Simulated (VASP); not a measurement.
# Ti6Ge (C2) in VASP: notebook

Ti6Ge is run at these levels: PBE; tasks: single point.

Everything below comes from runs of VASP 6.6.1. Logs are shortened: lines on timing, memory, paths and dates and some standing lists are left out, and cuts for length are marked.

### Step 1. The cell of the first run

The structure is monoclinic, space group C2 (No. 5). Conventional cell: a = 9.381 Å, b = 5.011 Å, c = 5.089 Å, α = 90.00°, β = 97.48°, γ = 90.00°. Ti (site symmetry 1) has 12 Ti at 2.62 to 3.69 Å and 2 Ge at 2.85 to 2.86 Å within 3.7 Å. Within 3.7 Å of Ti (site symmetry 1) lie 11 Ti at 2.63 to 3.69 Å and 2 Ge at 2.67 to 2.74 Å. Ti (site symmetry 1) has 11 Ti at 2.65 to 3.49 Å and 2 Ge at 2.89 to 2.97 Å within 3.5 Å. Within 3.5 Å of Ge (site symmetry 2) lie 12 Ti at 2.67 to 2.97 Å.

### Step 2. Single point, PBE

Contents of INCAR:

```
  PREC = Accurate
  ENCUT = 620
  EDIFF = 1E-6
  ISMEAR = 0
  SIGMA = 0.1
  LREAL = F
  LASPH = T
  NELM = 300
  ALGO = All
  ISIF = 2
  LWAVE = F
  LCHARG = T
  GGA = PE
  LVHAR = T
  NBANDS = 52
  GGA_COMPAT = F
  ISEARCH = 1
  KPAR = 4
```

Contents of KPOINTS:

```
regular mesh
0
Gamma
  8 8 6
```

Contents of POSCAR:

```
Ti6Ge
1.0
    4.6903177393     -2.5056812507      0.0005305089
    4.6903177393      2.5056812507      0.0005305089
   -0.6628722203      0.0000000000      5.0454422213
Ti Ge
6 1
Direct
    0.4669040558      0.6255420001      0.2673990713
    0.9938965014      0.5401202587      0.0766895677
    0.4598797413      0.0061034986      0.9233104323
    0.3744579999      0.5330959442      0.7326009287
    0.0477657897      0.2631119136      0.5272464585
    0.7368880864      0.9522342103      0.4727535415
    0.9194296935      0.0805703065      0.0000000000
```

Potentials or basis: VASP PAW PBE potentials, release 64 (Ti_sv, Ge_d).

On the command line:

```bash
> cat potpaw_PBE.64/Ti_sv/POTCAR potpaw_PBE.64/Ge_d/POTCAR > POTCAR
> mpirun -np 4 vasp_std > vasp.out
```

OUTCAR:

```text
PREC = Accurate
   ENCUT = 620
   EDIFF = 1E-6
   ISMEAR = 0
   LREAL = F
   LASPH = T
   NELM = 300
   ISIF = 2
   GGA = PE

 ion  position               nearest neighbor table
   1  0.467  0.626  0.267-   4 2.62   4 2.75   3 2.81   5 2.83   2 2.84   2 2.85   7 2.85   6 2.86
                             7 2.86
   2  0.994  0.540  0.077-   3 2.63   3 2.63   6 2.65   7 2.67   7 2.74   5 2.77   4 2.81   1 2.84
                             1 2.85
   3  0.460  0.006  0.923-   2 2.63   2 2.63   5 2.65   7 2.67   7 2.74   6 2.77   1 2.81   4 2.84
                             4 2.85
   4  0.374  0.533  0.733-   1 2.62   1 2.75   2 2.81   6 2.83   3 2.84   3 2.85   7 2.85   5 2.86
                             7 2.86
   5  0.048  0.263  0.527-   3 2.65   2 2.77   1 2.83   4 2.86   7 2.89   6 2.89
   6  0.737  0.952  0.473-   2 2.65   3 2.77   4 2.83   1 2.86   7 2.89   5 2.89
   7  0.919  0.081  0.000-   2 2.67   3 2.67   3 2.74   2 2.74   1 2.85   4 2.85   4 2.86   1 2.86
                             6 2.89   5 2.89

  LATTYP: Found a base centered monoclinic cell.
 ALAT       =     9.3806355386
 B/A-ratio  =     0.5342241984
 C/A-ratio  =     0.5424792501
 COS(beta)  =    -0.1301488608

  Lattice vectors:

 A1 = (   4.6903177393,  -2.5056812507,   0.0005305089)
 A2 = (   4.6903177393,   2.5056812507,   0.0005305089)
 A3 = (  -0.6628722203,   0.0000000000,   5.0454422213)

Analysis of symmetry for initial positions (statically):
=====================================================================
 Subroutine PRICEL returns:
 Original cell was already a primitive cell.

 Routine SETGRP: Setting up the symmetry group for a
 base centered monoclinic supercell.

 Subroutine GETGRP returns: Found  2 space group operations
 (whereof  2 operations were pure point group operations)
 out of a pool of  4 trial point group operations.

The static configuration has the point symmetry C_2 .

Analysis of symmetry for dynamics (positions and initial velocities):
=====================================================================
 Subroutine PRICEL returns:
 Original cell was already a primitive cell.

 Routine SETGRP: Setting up the symmetry group for a
 base centered monoclinic supercell.

 Subroutine GETGRP returns: Found  2 space group operations
 (whereof  2 operations were pure point group operations)
 out of a pool of  4 trial point group operations.

The dynamic configuration has the point symmetry C_2 .

 Subroutine INISYM returns: Found  2 space group operations
 (whereof  2 operations are pure point group operations),
 and found     1 'primitive' translations

----------------------------------------------------------------------------------------

                                     Primitive cell

  volume of cell :     118.5943

  direct lattice vectors                    reciprocal lattice vectors
     4.690317739 -2.505681251  0.000530509     0.106601002 -0.199546530  0.014005282
     4.690317739  2.505681251  0.000530509     0.106601002  0.199546530  0.014005282
    -0.662872220  0.000000000  5.045442221    -0.000022417  0.000000000  0.198195737

  length of vectors
     5.317661075  5.317661075  5.088800133     0.226668788  0.226668788  0.198195738

  position of ions in fractional coordinates (direct lattice)
     0.466904056  0.625542000  0.267399071
     0.993896501  0.540120259  0.076689568
     0.459879741  0.006103499  0.923310432
     0.374458000  0.533095944  0.732600929
     0.047765790  0.263111914  0.527246459
     0.736888086  0.952234210  0.472753541
     0.919429693  0.080570307  1.000000000

  ion indices of the primitive-cell ions
   primitive index   ion index
                 1           1
                 2           2
                 3           3
                 4           4
                 5           5
                 6           6
                 7           7

----------------------------------------------------------------------------------------

 KPOINTS: regular mesh

Automatic generation of k-mesh.
 Grid dimensions read from file:
 generate k-points for:    8    8    6

 Generating k-lattice:

  Cartesian coordinates                     Fractional coordinates (reciprocal lattice)
     0.013325125 -0.024943316  0.001750660     0.125000000  0.000000000  0.000000000
     0.013325125  0.024943316  0.001750660     0.000000000  0.125000000  0.000000000
    -0.000003736  0.000000000  0.033032623    -0.000000000 -0.000000000  0.166666667

  Length of vectors
     0.028333598  0.028333598  0.033032623

  Shift w.r.t. Gamma in fractional coordinates (k-lattice)
     0.000000000  0.000000000  0.000000000

 Subroutine IBZKPT returns following result:
 ===========================================

 Found    114 irreducible k-points:

 Following reciprocal coordinates:
            Coordinates               Weight
  0.000000  0.000000  0.000000      1.000000
  0.125000  0.000000  0.000000      4.000000
  0.250000  0.000000  0.000000      4.000000
  0.375000 -0.000000  0.000000      4.000000
  0.500000  0.000000  0.000000      2.000000
  0.125000  0.125000  0.000000      2.000000
[... 16 lines left out ...]
  0.125000 -0.000000  0.166667      4.000000
  0.250000  0.000000  0.166667      4.000000
 [... further k-points ...]
   k-points           NKPTS =    114   k-points in BZ     NKDIM =    114   number of bands    NBANDS=     52
   number of dos      NEDOS =    301   number of ions     NIONS =      7
   total plane-waves  NPLWV =  96768
   dimension x,y,z NGX =    48 NGY =   48 NGZ =   42
   dimension x,y,z NGXF=    96 NGYF=   96 NGZF=   84
   ions per type =               6   1
   NGX,Y,Z   is equivalent  to a cutoff of  15.01, 15.01, 13.72 a.u.
   NGXF,Y,Z  is equivalent  to a cutoff of  30.01, 30.01, 27.44 a.u.
 SYSTEM =  unknown system
   PREC   = accura    normal or accurate (medium, high low for compatibility)
   ISTART =      0    job   : 0-new  1-cont  2-samecut
   ICHARG =      2    charge: 1-file 2-atom 10-const
   ISPIN  =      1    spin polarized calculation?
   LNONCOLLINEAR =      F non collinear calculations
   LSORBIT =      F    spin-orbit coupling
   LASPH  =      T    aspherical Exc in radial PAW
   ENCUT  =  620.0 eV  45.57 Ry    6.75 a.u.  10.80 10.80 10.33*2*pi/ulx,y,z
   NELM   =    300;   NELMIN=  2; NELMDL= -5     # of ELM steps
   EDIFF  = 0.1E-05   stopping-criterion for ELM
   LREAL  =      F    real-space projection
[... 7 lines left out ...]
   TEBEG  =    0.0;   TEEND  =   0.0 temperature during run
   PSTRESS=    0.0 pullay stress
   NELECT =      86.0000    total number of electrons
   NUPDOWN=      -1.0000    fix difference up-down
   EMIN   =  10.00;   EMAX   =-10.00  energy-range for DOS
   EFERMI =   0.00;   METHOD = LEGACY
   ISMEAR =     0;   SIGMA  =   0.10  broadening in eV -4-tet -1-fermi 0-gaus
   EFERMI_NEDOS =   21; number of points for ismear=-14 and -15
   IALGO  =     58    algorithm
   IMIX   =      4    mixing-type and parameters
     AMIX     =   0.40;   BMIX     =  1.00
     AMIX_MAG =   1.60;   BMIX_MAG =  1.00
  volume/ion in A,a.u.               =      16.94       114.33
  Fermi-wavevector in a.u.,A,eV,Ry     =   1.470798  2.779405 29.432762  2.163247
  Thomas-Fermi vector in A             =   2.586011
   LORBIT       =      0    0 simple, 1 ext, 2 COOP (PROOUT), +10 PAW based schemes
   GGA     = PE    functional components
   LHFCALC =     F    Hartree Fock is set to
   AEXX    =    0.0000 exact exchange contribution
   IVDW    =     0    specifies the selected vdW correction
   LEPSILON=     F    determine dielectric tensor
   LRPA    =     F    only Hartree local field effects (RPA)
 non-spin polarized calculation
 Gauss-broadening in eV      SIGMA  =   0.10
  energy-cutoff  :      620.00
  volume of cell :      118.59
 maximum number of plane-waves:      4184
 NGX is ok and might be reduce to    48

 number of electron      85.9999995 magnetization

 Free energy of the ion-electron system (eV)
  ---------------------------------------------------
  ext. energy  EPLUGINS =         0.00000000
  ---------------------------------------------------
  free energy    TOTEN  =       -52.94673236 eV

  energy without entropy =      -52.91290355  energy(sigma->0) =      -52.92981796

 E-fermi :   8.3180     XC(G=0): -11.6179

 val. band max:        8.3169276710   @ k =   0.2500   0.2500   0.3333
 cond. band min:       8.3234608587   @ k =  -0.1250  -0.2500   0.3333
 fundamental gap:      0.0065331877
 Fermi energy:         8.3179659741

 k-point     1 :       0.0000    0.0000    0.0000
  band No.  band energies     occupation
      1     -48.4636      2.00000
      2     -48.4022      2.00000
      3     -48.3075      2.00000
      4     -48.2101      2.00000
      5     -48.1535      2.00000
      6     -48.0479      2.00000
[... 44 lines left out ...]
     51       9.8564      0.00000
     52      10.2551      0.00000

 k-point     2 :       0.1250    0.0000    0.0000
  band No.  band energies     occupation
      1     -48.4609      2.00000
      2     -48.4038      2.00000
      3     -48.3083      2.00000
      4     -48.2100      2.00000
      5     -48.1498      2.00000
      6     -48.0523      2.00000
[... 44 lines left out ...]
     51       9.8227      0.00000
     52      10.1989      0.00000

 k-point     3 :       0.2500    0.0000    0.0000
  band No.  band energies     occupation
      1     -48.4535      2.00000
      2     -48.4082      2.00000
      3     -48.3100      2.00000
      4     -48.2098      2.00000
      5     -48.1393      2.00000
      6     -48.0647      2.00000
[... 44 lines left out ...]
     51      10.0370      0.00000
     52      10.3235      0.00000
[... 1046 lines left out ...]
 k-point    23 :       0.1250   -0.0000    0.1667
  band No.  band energies     occupation
      1     -48.4580      2.00000
      2     -48.4042      2.00000
      3     -48.3038      2.00000
      4     -48.2178      2.00000
      5     -48.1498      2.00000
      6     -48.0516      2.00000
[... 44 lines left out ...]
     51      10.0695      0.00000
     52      10.1856      0.00000

 k-point    24 :       0.2500    0.0000    0.1667
  band No.  band energies     occupation
      1     -48.4509      2.00000
      2     -48.4087      2.00000
      3     -48.3054      2.00000
      4     -48.2163      2.00000
      5     -48.1401      2.00000
      6     -48.0642      2.00000
[... 44 lines left out ...]
     51      10.0232      0.00000
     52      10.1457      0.00000

 [... further k-points ...]

------------------------ aborting loop because EDIFF is reached ----------------------------------------

  FORCE on cell =-STRESS in cart. coord.  units (eV):
  Direction    XX          YY          ZZ          XY          YZ          ZX
  --------------------------------------------------------------------------------------
  -------------------------------------------------------------------------------------
  Total       -0.1183163     -0.1144145     -0.1271718      0.0000000      0.0000000      0.0022029
  in kB       -1.5984223     -1.5457090     -1.7180570      0.0000000      0.0000000      0.0297607
  external PRESSURE =      -1.6207294 kB  Pullay stress =       0.0000000 kB

 VOLUME and BASIS-vectors are now :
 -----------------------------------------------------------------------------
  energy-cutoff  :      620.00
  volume of cell :      118.59
      direct lattice vectors                 reciprocal lattice vectors
     4.690317739 -2.505681251  0.000530509     0.106601002 -0.199546530  0.014005282
     4.690317739  2.505681251  0.000530509     0.106601002  0.199546530  0.014005282
    -0.662872220  0.000000000  5.045442221    -0.000022417  0.000000000  0.198195737

 POSITION                                       TOTAL-FORCE (eV/Angst)
 -----------------------------------------------------------------------------------
      4.94667      0.39750      1.34973         0.005412      0.000126     -0.001948
      7.14419     -1.13702      0.38775         0.004054      0.000017      0.002978
      1.57357     -1.13702      4.65876        -0.004054      0.000017     -0.002978
      3.77110      0.39750      3.69678        -0.005412      0.000126      0.001948
      1.10862      0.53959      2.66036         0.002763      0.000103      0.000969
      7.60915      0.53959      2.38615        -0.002763      0.000103     -0.000969
      4.69032     -2.10191      0.00053         0.000000     -0.000490     -0.000000
 -----------------------------------------------------------------------------------
    total drift:                                0.000000     -0.000009      0.000000

  FREE ENERGIE OF THE ION-ELECTRON SYSTEM (eV)
  ---------------------------------------------------
  free  energy   TOTEN  =       -52.9467323595 eV

  energy  without entropy=      -52.9129025827  energy(sigma->0) =      -52.92981747
```

It took 5.9 min on 4 MPI ranks of Intel Xeon 6975P-C (Granite Rapids), shared host; peak memory 1.6 GiB.

Results:

```yaml
Free_energy: -52.9467 eV
Pressure: -0.2 GPa
Largest_force: 0.006 eV/Å
Band_gap_on_the_k_mesh: zero (bands 43 and 44 overlap by 0.21 eV)
```

Forces in eV/Å, atoms in the order of the input:
```
Ti   0.005  0.000 -0.002
Ti   0.004  0.000  0.003
Ti  -0.004  0.000 -0.003
Ti  -0.005  0.000  0.002
Ti   0.003  0.000  0.001
Ti  -0.003  0.000 -0.001
Ge   0.000  0.000  0.000
```

### Step 3. Single point, PBE (17.45 Å³/atom)

This run uses another cell than the first one, of 17.45 Å³/atom.

Contents of INCAR:

```
SYSTEM = Ti6Ge
ALGO = All
EDIFF = 1E-6
ENCUT = 620
GGA = PE
GGA_COMPAT = .FALSE.
ISEARCH = 1
ISIF = 2
ISMEAR = 0
KPAR = 4
LASPH = .TRUE.
LCHARG = .TRUE.
LREAL = .FALSE.
LVHAR = .TRUE.
LWAVE = .FALSE.
NBANDS = 52
NELM = 300
PREC = Accurate
SIGMA = 0.1
```

Contents of KPOINTS:

```
k-points
0
G
  8 8 6
  0 0 0
```

Contents of POSCAR:

```
Ti6Ge
1.0
    4.7250363744     -2.5325189105     -0.0018361207
    4.7250363744      2.5325189105     -0.0018361207
   -0.6703314016      0.0000000000      5.1042896839
Ti Ge
6 1
Direct
    0.4678601609      0.6248668623      0.2664594407
    0.9926142406      0.5406702288      0.0765444522
    0.4593297712      0.0073857594      0.9234555478
    0.3751331377      0.5321398391      0.7335405593
    0.0478908355      0.2636977294      0.5267063300
    0.7363022706      0.9521091645      0.4732936700
    0.9200914516      0.0799085484      0.0000000000
```

Potentials or basis: VASP PAW PBE potentials, release 64 (Ti_sv, Ge_d).

On the command line:

```bash
> cat potpaw_PBE.64/Ti_sv/POTCAR potpaw_PBE.64/Ge_d/POTCAR > POTCAR
> mpirun -np 4 vasp_std > vasp.out
```

Wall time 11 min (4 MPI ranks of Intel Xeon Platinum 8259CL at 2.50GHz (Skylake/Cascade Lake), shared host); peak memory 1.6 GiB.

The run converged. Its results:

| Quantity | Value |
| --- | --- |
| Free energy | -52.9100 eV |
| Pressure | -3.2 GPa |
| Largest force | 0.006 eV/Å |
| Band gap on the k mesh | zero (bands 43 and 44 overlap by 0.18 eV) |

Forces on the atoms (eV/Å):
```
Ti   0.001 -0.001  0.000
Ti   0.005 -0.001 -0.004
Ti  -0.005 -0.001  0.004
Ti  -0.001 -0.001  0.000
Ti   0.000  0.000 -0.003
Ti   0.000  0.000  0.003
Ge   0.000  0.002  0.000
```

Levels at points of the mesh, in eV from the Fermi level:
```tsv
k point	band 40	band 41	band 42	band 43	band 44	band 45	band 46	band 47
(0.00, 0.00, 0.00)	-0.99	-0.74	-0.02	0.09	0.12	0.31	0.61	0.65
(0.50, 0.00, 0.00)	-0.63	-0.53	-0.42	-0.03	0.36	0.40	0.57	0.65
(0.50, 0.50, 0.00)	-0.78	-0.48	-0.28	0.10	0.13	0.50	0.58	1.12
(0.00, 0.00, 0.50)	-0.87	-0.59	-0.57	-0.08	0.42	0.53	0.73	1.05
(0.50, 0.00, 0.50)	-0.89	-0.65	-0.48	-0.07	0.07	0.60	0.76	0.83
(0.50, 0.50, 0.50)	-0.73	-0.54	-0.47	-0.35	0.24	0.59	0.65	0.89
```

Caveat: the cell stands under tension.
